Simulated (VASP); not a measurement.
# Al16H in VASP: single point with PBE+D3(BJ)

Aim: the single point of Al16H with PBE+D3(BJ).

Program: VASP 6.6.1. These are calculated values, not measurements. Logs are shortened: lines on timing, memory, paths and dates and some standing lists are left out, and cuts for length are marked.

## 1. The cell of the first run

The cell holds a slab with vacuum, 17 atoms: a = 8.100 Å, b = 5.728 Å, c = 16.296 Å, α = 90.00°, β = 90.00°, γ = 90.00°.

## 2. Single point, PBE+D3(BJ)

The input, INCAR:

```
ALGO = Normal ; EDIFF = 1E-6
ENCUT = 400 ; GGA = PE
GGA_COMPAT = F ; ISIF = 2
ISMEAR = -1 ; IVDW = 12
LASPH = T ; LCHARG = F
LREAL = F ; LWAVE = F
NBANDS = 38 ; NELM = 120
NELMDL = -8 ; PREC = Accurate
SIGMA = 0.1
```

The input, KPOINTS:

```
k-points
0
Gamma
  2 3 1
```

The input, POSCAR:

```
Al16H
1.0
    8.1000000000      0.0000000000      0.0000000000
    0.0000000000      5.7275650000      0.0000000000
    0.0000000000      0.0000000000     16.2956740000
Al H
16 1
Direct
    0.2500000000      0.2499999564      0.0613659797
    0.7500000000      0.2499999564      0.0613659797
    0.2500000000      0.7500000436      0.0613659797
    0.7500000000      0.7500000436      0.0613659797
    0.0000769136     -0.0053062689      0.1325084805
    0.5001491358      0.0017040400      0.1380567014
    0.0001181481      0.4966922244      0.1369522979
    0.5001338272      0.4996444388      0.1384143424
    0.2505413580      0.2505225170      0.2262648357
    0.7502879012      0.2505233900      0.2262642220
    0.2537914815      0.7507694806      0.2271805388
    0.7471118519      0.7507555130      0.2271794342
    0.0005135802     -0.0022025066      0.2964918788
    0.5005213580      0.0033532574      0.3053629448
    0.0005735802      0.5168777657      0.3033765280
    0.5005011111      0.4978457687      0.3051565710
    1.0004275309      0.3899809081      0.3918437495
```

Potentials or basis: VASP PAW PBE potentials, release 64 (Al, H).

Launch:

```bash
$ cat potpaw_PBE.64/Al/POTCAR potpaw_PBE.64/H/POTCAR > POTCAR
$ mpirun -np 1 vasp_std > vasp.out
```

OUTCAR:

```text
EDIFF = 1E-6
   ENCUT = 400
   GGA = PE
   ISIF = 2
   ISMEAR = -1
   IVDW = 12
   LASPH = T
   LREAL = F
   NELM = 120
   NELMDL = -8
   PREC = Accurate
 IVDW          = 12

 ion  position               nearest neighbor table
   1  0.250  0.250  0.061-   9 2.69   5 2.75   7 2.76   6 2.77   8 2.78   3 2.86   3 2.86
   2  0.750  0.250  0.061-  10 2.69   5 2.75   7 2.76   6 2.77   8 2.78   4 2.86   4 2.86
   3  0.250  0.750  0.061-  11 2.70   5 2.72   7 2.78   8 2.78   6 2.78   1 2.86   1 2.86
   4  0.750  0.750  0.061-  12 2.70   5 2.72   7 2.78   8 2.78   6 2.78   2 2.86   2 2.86
   5  0.000  0.995  0.133-  13 2.67   3 2.72   4 2.72   1 2.75   2 2.75   7 2.85   7 2.88  12 2.92
                            11 2.92  10 2.93   9 2.93
   6  0.500  0.002  0.138-  14 2.73   2 2.77   1 2.77   4 2.78   3 2.78   8 2.85  11 2.86  12 2.86
                             9 2.86  10 2.86   8 2.88
   7  0.000  0.497  0.137-  15 2.71   1 2.76   2 2.76   3 2.78   4 2.78   5 2.85  10 2.86   9 2.87
                             5 2.88  12 2.91  11 2.92
   8  0.500  0.500  0.138-  16 2.72   2 2.78   1 2.78   4 2.78   3 2.78   6 2.85  11 2.85  12 2.86
                             9 2.86  10 2.86   6 2.88
   9  0.251  0.251  0.226-   1 2.69  13 2.74  16 2.79  14 2.79  15 2.83   8 2.86   6 2.86  11 2.86
                            11 2.87   7 2.87   5 2.93
  10  0.750  0.251  0.226-   2 2.69  13 2.74  16 2.78  14 2.79  15 2.83   8 2.86  12 2.86   7 2.86
                             6 2.86  12 2.87   5 2.93
  11  0.254  0.751  0.227-   3 2.70  13 2.74  15 2.75  16 2.78  14 2.78   8 2.85   6 2.86   9 2.86
                             9 2.87   7 2.92   5 2.92
  12  0.747  0.751  0.227-   4 2.70  13 2.74  15 2.75  16 2.78  14 2.78   8 2.86   6 2.86  10 2.86
                            10 2.87   7 2.91   5 2.92
  13  0.001  0.998  0.296-   5 2.67  11 2.74  12 2.74   9 2.74  10 2.74  15 2.76  15 2.98
  14  0.501  0.003  0.305-   6 2.73  12 2.78  11 2.78  10 2.79   9 2.79  16 2.83  16 2.90
  15  0.001  0.517  0.303-  17 1.61   7 2.71  11 2.75  12 2.75  13 2.76   9 2.83  10 2.83  13 2.98

  16  0.501  0.498  0.305-   8 2.72  12 2.78  11 2.78  10 2.78   9 2.79  14 2.83  14 2.90
  17  0.000  0.390  0.392-  15 1.61

  LATTYP: Found a simple orthorhombic cell.
 ALAT       =     5.7275650000
 B/A-ratio  =     1.4142135445
 C/A-ratio  =     2.8451312207

  Lattice vectors:

 A1 = (   0.0000000000,  -5.7275650000,   0.0000000000)
 A2 = (   8.1000000000,   0.0000000000,   0.0000000000)
 A3 = (   0.0000000000,   0.0000000000,  16.2956740000)

Analysis of symmetry for initial positions (statically):
=====================================================================
 Subroutine PRICEL returns:
 Original cell was already a primitive cell.

 Routine SETGRP: Setting up the symmetry group for a
 simple orthorhombic supercell.

 Subroutine GETGRP returns: Found  1 space group operations
 (whereof  1 operations were pure point group operations)
 out of a pool of  8 trial point group operations.

The static configuration has the point symmetry C_1 .

Analysis of symmetry for dynamics (positions and initial velocities):
=====================================================================
 Subroutine PRICEL returns:
 Original cell was already a primitive cell.

 Routine SETGRP: Setting up the symmetry group for a
 simple orthorhombic supercell.

 Subroutine GETGRP returns: Found  1 space group operations
 (whereof  1 operations were pure point group operations)
 out of a pool of  8 trial point group operations.

The dynamic configuration has the point symmetry C_1 .

 Subroutine INISYM returns: Found  1 space group operations
 (whereof  1 operations are pure point group operations),
 and found     1 'primitive' translations

----------------------------------------------------------------------------------------

                                     Primitive cell

  volume of cell :     756.0097

  direct lattice vectors                    reciprocal lattice vectors
     8.100000000  0.000000000  0.000000000     0.123456790  0.000000000  0.000000000
     0.000000000  5.727565000  0.000000000     0.000000000  0.174594265  0.000000000
     0.000000000  0.000000000 16.295674000     0.000000000  0.000000000  0.061365980

  length of vectors
     8.100000000  5.727565000 16.295674000     0.123456790  0.174594265  0.061365980

  position of ions in fractional coordinates (direct lattice)
     0.250000000  0.249999956  0.061365980
     0.750000000  0.249999956  0.061365980
     0.250000000  0.750000044  0.061365980
     0.750000000  0.750000044  0.061365980
     0.000076914  0.994693731  0.132508481
     0.500149136  0.001704040  0.138056701
[... 9 lines left out ...]
     0.500501111  0.497845769  0.305156571
     0.000427531  0.389980908  0.391843749

  ion indices of the primitive-cell ions
   primitive index   ion index
                 1           1
                 2           2
                 3           3
                 4           4
                 5           5
                 6           6
[... 9 lines left out ...]
                16          16
                17          17

----------------------------------------------------------------------------------------

 KPOINTS: k-points

Automatic generation of k-mesh.
 Grid dimensions read from file:
 generate k-points for:    2    3    1

 Generating k-lattice:

  Cartesian coordinates                     Fractional coordinates (reciprocal lattice)
     0.061728395  0.000000000  0.000000000     0.500000000  0.000000000  0.000000000
     0.000000000  0.058198088  0.000000000     0.000000000  0.333333333  0.000000000
     0.000000000  0.000000000  0.061365980     0.000000000  0.000000000  1.000000000

  Length of vectors
     0.061728395  0.058198088  0.061365980

  Shift w.r.t. Gamma in fractional coordinates (k-lattice)
     0.000000000  0.000000000  0.000000000

 Subroutine IBZKPT returns following result:
 ===========================================

 Found      4 irreducible k-points:

 Following reciprocal coordinates:
            Coordinates               Weight
  0.000000  0.000000  0.000000      1.000000
  0.500000  0.000000  0.000000      1.000000
  0.000000  0.333333  0.000000      2.000000
  0.500000  0.333333  0.000000      2.000000
   k-points           NKPTS =      4   k-points in BZ     NKDIM =      4   number of bands    NBANDS=     38
   number of dos      NEDOS =    301   number of ions     NIONS =     17
   total plane-waves  NPLWV = 233280
   dimension x,y,z NGX =    54 NGY =   40 NGZ =  108
   dimension x,y,z NGXF=   108 NGYF=   80 NGZF=  216
   ions per type =              16   1
   NGX,Y,Z   is equivalent  to a cutoff of  11.08, 11.61, 11.02 a.u.
   NGXF,Y,Z  is equivalent  to a cutoff of  22.17, 23.22, 22.04 a.u.
 SYSTEM =  unknown system
   PREC   = accura    normal or accurate (medium, high low for compatibility)
   ISTART =      0    job   : 0-new  1-cont  2-samecut
   ICHARG =      2    charge: 1-file 2-atom 10-const
   ISPIN  =      1    spin polarized calculation?
   LNONCOLLINEAR =      F non collinear calculations
   LSORBIT =      F    spin-orbit coupling
   LASPH  =      T    aspherical Exc in radial PAW
   ENCUT  =  400.0 eV  29.40 Ry    5.42 a.u.  13.21  9.34 26.57*2*pi/ulx,y,z
   NELM   =    120;   NELMIN=  2; NELMDL= -8     # of ELM steps
   EDIFF  = 0.1E-05   stopping-criterion for ELM
   LREAL  =      F    real-space projection
   EDIFFG = 0.1E-04   stopping-criterion for IOM
   NSW    =      0    number of steps for IOM
   IBRION =     -1    ionic relax: 0-MD 1-quasi-New 2-CG
   NFREE  =      0    steps in history (QN), initial steepest desc. (CG)
   ISIF   =      2    stress and relaxation
   ISYM   =      2    0-nonsym 1-usesym 2-fastsym
   POTIM  = 0.5000    time-step for ionic-motion
   TEBEG  =    0.0;   TEEND  =   0.0 temperature during run
   PSTRESS=    0.0 pullay stress
   NELECT =      49.0000    total number of electrons
   NUPDOWN=      -1.0000    fix difference up-down
   EMIN   =  10.00;   EMAX   =-10.00  energy-range for DOS
   EFERMI =   0.00;   METHOD = LEGACY
   ISMEAR =    -1;   SIGMA  =   0.10  broadening in eV -4-tet -1-fermi 0-gaus
   EFERMI_NEDOS =   21; number of points for ismear=-14 and -15
   IALGO  =     38    algorithm
   IMIX   =      4    mixing-type and parameters
     AMIX     =   0.40;   BMIX     =  1.00
     AMIX_MAG =   1.60;   BMIX_MAG =  1.00
  volume/ion in A,a.u.               =      44.47       300.11
  Fermi-wavevector in a.u.,A,eV,Ry     =   0.657604  1.242691  5.883743  0.432443
  Thomas-Fermi vector in A             =   1.729164
   LORBIT       =      0    0 simple, 1 ext, 2 COOP (PROOUT), +10 PAW based schemes
   GGA     = PE    functional components
   LHFCALC =     F    Hartree Fock is set to
   AEXX    =    0.0000 exact exchange contribution
   IVDW    =    12    specifies the selected vdW correction
   LEPSILON=     F    determine dielectric tensor
   LRPA    =     F    only Hartree local field effects (RPA)
 non-spin polarized calculation
  energy-cutoff  :      400.00
  volume of cell :      756.01
 maximum number of plane-waves:     13770
 NGX is ok and might be reduce to    54

 number of electron      49.0000001 magnetization

 Free energy of the ion-electron system (eV)
  ---------------------------------------------------
  ext. energy  EPLUGINS =         0.00000000
  ---------------------------------------------------
  free energy    TOTEN  =       -57.79207851 eV

  energy without entropy =      -57.55269222  energy(sigma->0) =      -57.67238536

 E-fermi :   0.0399     XC(G=0):  -4.7479

 val. band max:        0.0204626629   @ k =   0.5000   0.0000   0.0000
 cond. band min:       0.0507137388   @ k =   0.0000   0.3333   0.0000
 fundamental gap:      0.0302510759
 Fermi energy:         0.0398782246

 k-point     1 :       0.0000    0.0000    0.0000
  band No.  band energies     occupation
      1     -10.2425      2.00000
      2      -8.0608      2.00000
      3      -8.0430      2.00000
      4      -7.7351      2.00000
      5      -5.8617      2.00000
      6      -5.8323      2.00000
[... 28 lines left out ...]
     35       2.3785      0.00000
     36       2.4954      0.00000
[... 85 lines left out ...]
      5      -6.8168      2.00000
      6      -6.6697      2.00000
[... 28 lines left out ...]
     35       2.4948      0.00000
     36       2.9813      0.00000
 [bands above 36 left out]

------------------------ aborting loop because EDIFF is reached ----------------------------------------

 Edisp (eV)   -3.38847

 E8    (eV) :    -1.5863

  FORCE on cell =-STRESS in cart. coord.  units (eV):
  Direction    XX          YY          ZZ          XY          YZ          ZX
  --------------------------------------------------------------------------------------
  -------------------------------------------------------------------------------------
  Total       3.99740   -14.24156     0.10282     0.00088     0.59263    -0.02794
  in kB       8.47150   -30.18149     0.21791     0.00186     1.25593    -0.05922
  external pressure =       -7.16 kB  Pullay stress =        0.00 kB

 VOLUME and BASIS-vectors are now :
 -----------------------------------------------------------------------------
  energy-cutoff  :      400.00
  volume of cell :      756.01
      direct lattice vectors                 reciprocal lattice vectors
     8.100000000  0.000000000  0.000000000     0.123456790  0.000000000  0.000000000
     0.000000000  5.727565000  0.000000000     0.000000000  0.174594265  0.000000000
     0.000000000  0.000000000 16.295674000     0.000000000  0.000000000  0.061365980

 POSITION                                       TOTAL-FORCE (eV/Angst)
 -----------------------------------------------------------------------------------
      2.02500      1.43189      1.00000         0.054647      0.126227     -0.050148
      6.07500      1.43189      1.00000        -0.049964      0.125643     -0.050730
      2.02500      4.29567      1.00000         0.068431     -0.178317      0.035478
      6.07500      4.29567      1.00000        -0.064324     -0.177488      0.034444
      0.00062      5.69717      2.15932        -0.000590     -0.002096     -0.013758
      4.05121      0.00976      2.24973        -0.000377     -0.001053     -0.002250
[... 9 lines left out ...]
      4.05406      2.85144      4.97273        -0.000876     -0.001607     -0.003175
      0.00346      2.23364      6.38536        -0.000301      0.111800      0.067718
 -----------------------------------------------------------------------------------
    total drift:                                0.000006     -0.000068     -0.000060

  FREE ENERGIE OF THE ION-ELECTRON SYSTEM (eV)
  ---------------------------------------------------
  free  energy   TOTEN  =       -61.1805527929 eV

  energy  without entropy=      -60.9411665013  energy(sigma->0) =      -61.06085965
```

It took 2.6 min on 1 thread of Intel Xeon 8481C, shared host; peak memory 0.54 GiB.

What came out:

```
Free energy                : -61.1806 eV
Largest force              : 0.194 eV/Å
Band gap on the k mesh     : zero (an odd number of electrons rules out a gap without spin polarisation)
Dispersion energy per atom : -0.199 eV
```

Forces in eV/Å, atoms in the order of the input:
```
Al   0.055  0.126 -0.050
Al  -0.050  0.126 -0.051
Al   0.068 -0.178  0.035
Al  -0.064 -0.177  0.034
Al  -0.001 -0.002 -0.014
Al   0.000 -0.001 -0.002
Al   0.000  0.000  0.001
Al   0.000 -0.001 -0.001
Al  -0.006 -0.002  0.003
Al   0.005 -0.002  0.003
Al  -0.002 -0.002 -0.002
Al   0.000 -0.002 -0.002
Al  -0.001  0.000 -0.012
Al  -0.001 -0.001 -0.003
Al  -0.001  0.007 -0.006
Al  -0.001 -0.002 -0.003
H    0.000  0.112  0.068
```

Caveat: the k points lie up to 0.39 Å⁻¹ apart, too coarse for converged energies and pressures of a metal; there is no dipole correction, which matters where the two faces differ.

The gap in the log of VASP goes by the Fermi energy; the results here count the filled bands.